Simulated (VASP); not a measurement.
# SnSe2 in VASP: single point with HSE06

Aim: the single point of SnSe2 with HSE06.

Program: VASP 6.6.1. These are calculated values, not measurements. Logs are shortened: lines on timing, memory, paths and dates and some standing lists are left out, and cuts for length are marked.

### 1 The cell of the first run

The cell holds a slab with vacuum, 3 atoms: a = 3.931 Å, b = 3.931 Å, c = 30.065 Å, α = 90.00°, β = 90.00°, γ = 120.00°.

### 2 Single point, HSE06 (strain +2.5%)

POSCAR

```
SnSe2
1.0
    3.9310722974      0.0000000000      0.0000000000
   -1.9655361487      3.4044084736      0.0000000000
    0.0000000000      0.0000000000     30.0650267632
Sn Se
1 2
Direct
    0.0000000000      0.0000000000      0.2993511388
    0.3333333333      0.6666666667      0.3506577652
    0.6666666667      0.3333333333      0.2480445125
```

INCAR.step1

```
SYSTEM = SnSe2
PREC = Accurate
ENCUT = 520
EDIFF = 1E-5
ISMEAR = 0
SIGMA = 0.01
LREAL = .False.
LASPH = .True.
NELM = 80
ALGO = Normal
ISIF = 2
LWAVE = .True.
LCHARG = .False.
LDIPOL = .True.
IDIPOL = 3
DIPOL = 0.5 0.5 0.299
GGA = PE
NBANDS = 20
```

INCAR.step2

```
SYSTEM = SnSe2
PREC = Accurate
ENCUT = 520
EDIFF = 1E-7
ISMEAR = 0
SIGMA = 0.01
LREAL = .False.
LASPH = .True.
NELM = 80
ALGO = Normal
ISIF = 2
LWAVE = .False.
LCHARG = .False.
LDIPOL = .True.
IDIPOL = 3
DIPOL = 0.5 0.5 0.299
GGA = PE
LHFCALC = .True.
HFSCREEN = 0.2079
PRECFOCK = Normal
ISTART = 1
NBANDS = 20
```

KPOINTS

```
regular mesh
0
Gamma
  6 6 1
  0 0 0
```

Potentials or basis: VASP PAW PBE potentials, release 64 (Sn_d, Se).

Run with:

```bash
$ cat potpaw_PBE.64/Sn_d/POTCAR potpaw_PBE.64/Se/POTCAR > POTCAR
$ cp INCAR.step1 INCAR
$ mpirun -np 1 vasp_std > vasp.out
$ cp INCAR.step2 INCAR
$ mpirun -np 1 vasp_std > vasp.out
```

OUTCAR:

```text
SYSTEM = SnSe2
   PREC = Accurate
   ENCUT = 520
   EDIFF = 1E-7
   ISMEAR = 0
   LREAL = .False.
   LASPH = .True.
   NELM = 80
   ISIF = 2
   GGA = PE
   LHFCALC = .True.
   HFSCREEN = 0.2079
   PRECFOCK = Normal
   ISTART = 1

 ion  position               nearest neighbor table
   1  0.000  0.000  0.299-   3 2.74   3 2.74   3 2.74   2 2.74   2 2.74   2 2.74
   2  0.333  0.667  0.351-   1 2.74   1 2.74   1 2.74
   3  0.667  0.333  0.248-   1 2.74   1 2.74   1 2.74

  LATTYP: Found a hexagonal cell.
 ALAT       =     3.9310722974
 C/A-ratio  =     7.6480472728

  Lattice vectors:

 A1 = (   3.9310722974,   0.0000000000,   0.0000000000)
 A2 = (  -1.9655361487,   3.4044084736,   0.0000000000)
 A3 = (   0.0000000000,   0.0000000000,  30.0650267632)

Analysis of symmetry for initial positions (statically):
=====================================================================
 Subroutine PRICEL returns:
 Original cell was already a primitive cell.

 Routine SETGRP: Setting up the symmetry group for a
 hexagonal supercell.

 Subroutine GETGRP returns: Found 12 space group operations
 (whereof  6 operations were pure point group operations)
 out of a pool of 24 trial point group operations.

The static configuration has the point symmetry C_3v.
 The point group associated with its full space group is D_3d.

Analysis of symmetry for dynamics (positions and initial velocities):
=====================================================================
 Subroutine PRICEL returns:
 Original cell was already a primitive cell.

 Routine SETGRP: Setting up the symmetry group for a
 hexagonal supercell.

 Subroutine GETGRP returns: Found 12 space group operations
 (whereof  6 operations were pure point group operations)
 out of a pool of 24 trial point group operations.

The dynamic configuration has the point symmetry C_3v.
 The point group associated with its full space group is D_3d.

 Subroutine INISYM returns: Found 12 space group operations
 (whereof  6 operations are pure point group operations),
 and found     1 'primitive' translations

----------------------------------------------------------------------------------------

                                     Primitive cell

  volume of cell :     402.3595

  direct lattice vectors                    reciprocal lattice vectors
     3.931072297  0.000000000  0.000000000     0.254383518  0.146868393  0.000000000
    -1.965536149  3.404408474  0.000000000     0.000000000  0.293736785  0.000000000
     0.000000000  0.000000000 30.065026763     0.000000000  0.000000000  0.033261238

  length of vectors
     3.931072297  3.931072297 30.065026763     0.293736785  0.293736785  0.033261238

  position of ions in fractional coordinates (direct lattice)
     0.000000000  0.000000000  0.299351139
     0.333333333  0.666666667  0.350657765
     0.666666667  0.333333333  0.248044513

  ion indices of the primitive-cell ions
   primitive index   ion index
                 1           1
                 2           2
                 3           3

----------------------------------------------------------------------------------------

 KPOINTS: regular mesh

Automatic generation of k-mesh.
 Grid dimensions read from file:
 generate k-points for:    6    6    1

 Generating k-lattice:

  Cartesian coordinates                     Fractional coordinates (reciprocal lattice)
     0.042397253  0.024478065  0.000000000     0.166666667  0.000000000  0.000000000
     0.000000000  0.048956131  0.000000000     0.000000000  0.166666667  0.000000000
     0.000000000  0.000000000  0.033261238     0.000000000  0.000000000  1.000000000

  Length of vectors
     0.048956131  0.048956131  0.033261238

  Shift w.r.t. Gamma in fractional coordinates (k-lattice)
     0.000000000  0.000000000  0.000000000

 Subroutine IBZKPT returns following result:
 ===========================================

 Found      7 irreducible k-points:

 Following reciprocal coordinates:
            Coordinates               Weight
  0.000000  0.000000  0.000000      1.000000
  0.166667  0.000000  0.000000      6.000000
  0.333333  0.000000  0.000000      6.000000
  0.500000  0.000000  0.000000      3.000000
  0.166667  0.166667  0.000000      6.000000
  0.333333  0.166667  0.000000     12.000000
  0.333333  0.333333  0.000000      2.000000
   k-points           NKPTS =      7   k-points in BZ     NKDIM =     36   number of bands    NBANDS=     20
   number of dos      NEDOS =    301   number of ions     NIONS =      3
   total plane-waves  NPLWV = 201600
   dimension x,y,z NGX =    30 NGY =   30 NGZ =  224
   dimension x,y,z NGXF=    60 NGYF=   60 NGZF=  448
   ions per type =               1   2
   NGX,Y,Z   is equivalent  to a cutoff of  12.69, 12.69, 12.39 a.u.
   NGXF,Y,Z  is equivalent  to a cutoff of  25.37, 25.37, 24.77 a.u.
 SYSTEM =  SnSe2
   PREC   = accura    normal or accurate (medium, high low for compatibility)
   ISTART =      1    job   : 0-new  1-cont  2-samecut
   ICHARG =      0    charge: 1-file 2-atom 10-const
   ISPIN  =      1    spin polarized calculation?
   LNONCOLLINEAR =      F non collinear calculations
   LSORBIT =      F    spin-orbit coupling
   LASPH  =      T    aspherical Exc in radial PAW
   ENCUT  =  520.0 eV  38.22 Ry    6.18 a.u.   7.31  7.31 55.90*2*pi/ulx,y,z
   NELM   =     80;   NELMIN=  2; NELMDL=  0     # of ELM steps
   EDIFF  = 0.1E-06   stopping-criterion for ELM
   LREAL  =      F    real-space projection
   EDIFFG = 0.1E-05   stopping-criterion for IOM
   NSW    =      0    number of steps for IOM
   IBRION =     -1    ionic relax: 0-MD 1-quasi-New 2-CG
   NFREE  =      0    steps in history (QN), initial steepest desc. (CG)
   ISIF   =      2    stress and relaxation
   ISYM   =      3    0-nonsym 1-usesym 2-fastsym
   POTIM  = 0.5000    time-step for ionic-motion
   TEBEG  =    0.0;   TEEND  =   0.0 temperature during run
   PSTRESS=    0.0 pullay stress
   NELECT =      26.0000    total number of electrons
   NUPDOWN=      -1.0000    fix difference up-down
   EMIN   =  10.00;   EMAX   =-10.00  energy-range for DOS
   EFERMI =   0.00;   METHOD = LEGACY
   ISMEAR =     0;   SIGMA  =   0.01  broadening in eV -4-tet -1-fermi 0-gaus
   EFERMI_NEDOS =   21; number of points for ismear=-14 and -15
   IALGO  =     38    algorithm
   IMIX   =      1    mixing-type and parameters
     AMIX     =   0.40;   BMIX     =  1.00
     AMIX_MAG =   1.60;   BMIX_MAG =  1.00
  volume/ion in A,a.u.               =     134.12       905.09
  Fermi-wavevector in a.u.,A,eV,Ry     =   0.656943  1.241443  5.871927  0.431574
  Thomas-Fermi vector in A             =   1.728295
   LORBIT       =      0    0 simple, 1 ext, 2 COOP (PROOUT), +10 PAW based schemes
   GGA     = PE    functional components
   LHFCALC =     T    Hartree Fock is set to
   PRECFOCK=normal    Normal, Fast or Accurate (Low or Medium for compatibility)
   ENCUT4O =  -1.0   cutoff for four orbital integrals eV
   NKREDX  =     1    reduce k-point grid by
   NKREDY  =     1    reduce k-point grid by
   NKREDZ  =     1    reduce k-point grid by
   AEXX    =    0.2500 exact exchange contribution
   HFSCREEN=    0.2079 screening length (either q_TF or 0.3 A-1)
   HFSCREENC=   0.2079 screening length for correlation (either q_TF or 0.3 A-1)
   ENCUTFOCK=  -1.0 apply spherical cutoff to Coloumb kernel
   IVDW    =     0    specifies the selected vdW correction
   LEPSILON=     F    determine dielectric tensor
   LRPA    =     F    only Hartree local field effects (RPA)
 non-spin polarized calculation
 Gauss-broadening in eV      SIGMA  =   0.01
  energy-cutoff  :      520.00
  volume of cell :      402.36
 maximum number of plane-waves:     10905
 NGX is ok and might be reduce to    30
  NGX = 24; NGY = 24; NGZ =168

 dipolmoment           0.000000      0.000000     -0.000000 electrons x Angstroem

 number of electron      26.0000012 magnetization

 dipolmoment           0.000000      0.000000      0.000018 electrons x Angstroem

 Free energy of the ion-electron system (eV)
  ---------------------------------------------------
  ext. energy  EPLUGINS =         0.00000000
  ---------------------------------------------------
  free energy    TOTEN  =       -14.50931705 eV

  energy without entropy =      -14.50931705  energy(sigma->0) =      -14.50931705

 E-fermi :  -4.7703     XC(G=0):  -1.8415

 val. band max:       -4.8366045944   @ k =   0.1667   0.0000   0.0000
 cond. band min:      -3.2585268191   @ k =   0.5000   0.0000   0.0000
 fundamental gap:      1.5780777753
 Fermi energy:        -4.7703048557

 k-point     1 :       0.0000    0.0000    0.0000
  band No.  band energies     occupation
      1     -27.9230      2.00000
      2     -27.9230      2.00000
      3     -27.8847      2.00000
      4     -27.8707      2.00000
      5     -27.8707      2.00000
      6     -19.2963      2.00000
[... 12 lines left out ...]
     19       1.7075      0.00000
     20       2.0952      0.00000

 k-point     2 :       0.1667    0.0000    0.0000
  band No.  band energies     occupation
      1     -27.9343      2.00000
      2     -27.9187      2.00000
      3     -27.8801      2.00000
      4     -27.8725      2.00000
      5     -27.8672      2.00000
      6     -19.0332      2.00000
[... 12 lines left out ...]
     19       2.2164      0.00000
     20       2.4964      0.00000

 k-point     3 :       0.3333    0.0000    0.0000
  band No.  band energies     occupation
      1     -27.9580      2.00000
      2     -27.9138      2.00000
      3     -27.8825      2.00000
      4     -27.8633      2.00000
      5     -27.8563      2.00000
      6     -18.3455      2.00000
[... 12 lines left out ...]
     19       2.9857      0.00000
     20       3.3914      0.00000

 k-point     4 :       0.5000    0.0000    0.0000
  band No.  band energies     occupation
      1     -27.9700      2.00000
      2     -27.9129      2.00000
      3     -27.8853      2.00000
      4     -27.8568      2.00000
      5     -27.8492      2.00000
      6     -17.7760      2.00000
[... 12 lines left out ...]
     19       4.6160      0.00000
     20       4.6174      0.00000

 k-point     5 :       0.1667    0.1667    0.0000
  band No.  band energies     occupation
      1     -27.9474      2.00000
      2     -27.9188      2.00000
      3     -27.8752      2.00000
      4     -27.8739      2.00000
      5     -27.8583      2.00000
      6     -18.5520      2.00000
[... 12 lines left out ...]
     19       2.9378      0.00000
     20       3.2193      0.00000

 k-point     6 :       0.3333    0.1667    0.0000
  band No.  band energies     occupation
      1     -27.9593      2.00000
      2     -27.9219      2.00000
      3     -27.8783      2.00000
      4     -27.8621      2.00000
      5     -27.8529      2.00000
      6     -17.8400      2.00000
[... 12 lines left out ...]
     19       3.9320      0.00000
     20       4.3539      0.00000

 k-point     7 :       0.3333    0.3333    0.0000
  band No.  band energies     occupation
      1     -27.9425      2.00000
      2     -27.9425      2.00000
      3     -27.8646      2.00000
      4     -27.8646      2.00000
      5     -27.8610      2.00000
      6     -17.3944      2.00000
[... 12 lines left out ...]
     19       4.6673      0.00000
     20       4.6673      0.00000

------------------------ aborting loop because EDIFF is reached ----------------------------------------

 vacuum level on the upper side and lower side of the slab       (xc-potential included)         0.002         0.002

  FORCE on cell =-STRESS in cart. coord.  units (eV):
  Direction    XX          YY          ZZ          XY          YZ          ZX
  --------------------------------------------------------------------------------------
  -------------------------------------------------------------------------------------
  Total       -1.9837372     -1.9837372     -0.5778125      0.0000000     -0.0000000      0.0000000
  in kB       -7.8991514     -7.8991514     -2.3008231      0.0000000     -0.0000000      0.0000000
  external PRESSURE =      -6.0330419 kB  Pullay stress =       0.0000000 kB

 VOLUME and BASIS-vectors are now :
 -----------------------------------------------------------------------------
  energy-cutoff  :      520.00
  volume of cell :      402.36
      direct lattice vectors                 reciprocal lattice vectors
     3.931072297  0.000000000  0.000000000     0.254383518  0.146868393  0.000000000
    -1.965536149  3.404408474  0.000000000     0.000000000  0.293736785  0.000000000
     0.000000000  0.000000000 30.065026763     0.000000000  0.000000000  0.033261238

 POSITION                                       TOTAL-FORCE (eV/Angst)
 -----------------------------------------------------------------------------------
      0.00000      0.00000      9.00000         0.000000     -0.000000      0.000000
     -0.00000      2.26961     10.54254         0.000000      0.000000     -0.181846
      1.96554      1.13480      7.45746        -0.000000      0.000000      0.181846
 -----------------------------------------------------------------------------------
    total drift:                                0.000000     -0.000000      0.000144

  FREE ENERGIE OF THE ION-ELECTRON SYSTEM (eV)
  ---------------------------------------------------
  free  energy   TOTEN  =       -14.5093170488 eV

  energy  without entropy=      -14.5093170488  energy(sigma->0) =      -14.50931705

 vacuum level on the upper side and lower side of the slab         1.956         1.955
```

Run time: 83 min. Hardware: 1 thread of Intel Xeon Platinum 8559C (Emerald Rapids), shared host; peak memory 0.7 GiB.

Results:

* Free energy: -14.5093 eV
* Largest force: 0.182 eV/Å
* Band gap on the k mesh: 1.58 eV (least direct gap 1.84 eV)

Forces on the atoms (eV/Å):
```
Sn   0.000  0.000  0.000
Se   0.000  0.000 -0.182
Se   0.000  0.000  0.182
```

Caveat: the cell differs from its parent crystal (strain +2.5%); the PAW data sets were made with another functional, which shifts forces and pressure a little; spin-orbit coupling is left out, which moves the levels of the heavy elements.
